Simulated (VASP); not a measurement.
Al3N:

```
Al N
1.0
     2.76862    1.59846    2.49699
    -2.76862    1.59846    2.49699
     0.00000   -3.19693    2.49699
Al N
3 1
Direct
  0.00794 0.42831 0.00794
  0.00794 0.00794 0.42831
  0.42831 0.00794 0.00794
  0.28543 0.28543 0.28543
```

The cell was generated, and may not be a known phase.

```yaml
Program: VASP 6.6.1
Task: relaxation of cell and atoms
Functional: PBE
Potentials_or_basis: VASP PAW PBE potentials, release 64 (Al, N)
Cutoff: 600 eV
k_mesh: 5 × 5 × 5
Occupations: gaussian, width 0.2 eV
Spin: no spin polarisation
```

At the start: pressure 23.1 GPa; volume 16.58 Å³/atom.

Question: Where does the relaxation end?

Answer: Over 19 steps the energy falls by 836.9 meV/atom and the volume is 17.36 Å³/atom (+4.8 %); space group R3m (No. 160, to 0.1 Å) before and after.

The path:
```
step  energy change (eV)  largest force (eV/Å)  pressure (GPa)  volume (Å³)
   1              0.0000                7.8232           23.11        66.30
   2              0.0047                3.0332          -16.30        91.35
   3             -2.3511                2.4738           -9.09        75.84
   4             -2.3852                2.2648           -7.89        75.00
   5             -2.3980                1.9809           -6.32        74.05
   6             -3.0047                1.0778           -3.01        68.65
   7             -3.1415                0.4880            0.55        65.16
   8             -3.1422                0.4201            1.11        64.71
   9             -3.2004                0.5195            0.06        65.25
  10             -3.2639                0.7830           -1.85        66.64
  11             -3.2941                0.5722           -0.47        66.27
  12             -3.3066                0.3638            1.11        65.88
  13             -3.3201                0.2631            1.01        66.36
  14             -3.3318                0.1560            0.91        67.39
  15             -3.3356                0.1684           -0.12        68.20
  16             -3.3357                0.1881           -0.32        68.37
  17             -3.3379                0.1692           -0.29        68.47
  18             -3.3432                0.1173           -0.23        68.80
  19             -3.3475                0.0477           -0.17        69.45
```

Final structure:
```yaml
crystal:
  lattice:
    - [2.89880, 1.67362, 2.38595]
    - [-2.89880, 1.67362, 2.38595]
    - [0.00000, -3.34725, 2.38595]
  atoms:
    - { symbol: Al, position: [0.98706, 0.51903, 0.98706] }
    - { symbol: Al, position: [0.98706, 0.98706, 0.51903] }
    - { symbol: Al, position: [0.51903, 0.98706, 0.98706] }
    - { symbol: N, position: [0.23647, 0.23647, 0.23647] }
```

Caveat: the relaxation stopped at a loose force limit of 0.08 eV/Å, so its end isn't a converged minimum.

The PBE cell relaxation behind this (4 atoms in its input) needed 2.9 min of wall time on one MPI rank of Intel Xeon 8481C. Command: `mpirun -np 1 vasp_std > vasp.out`. The host was shared, so the time is rough.
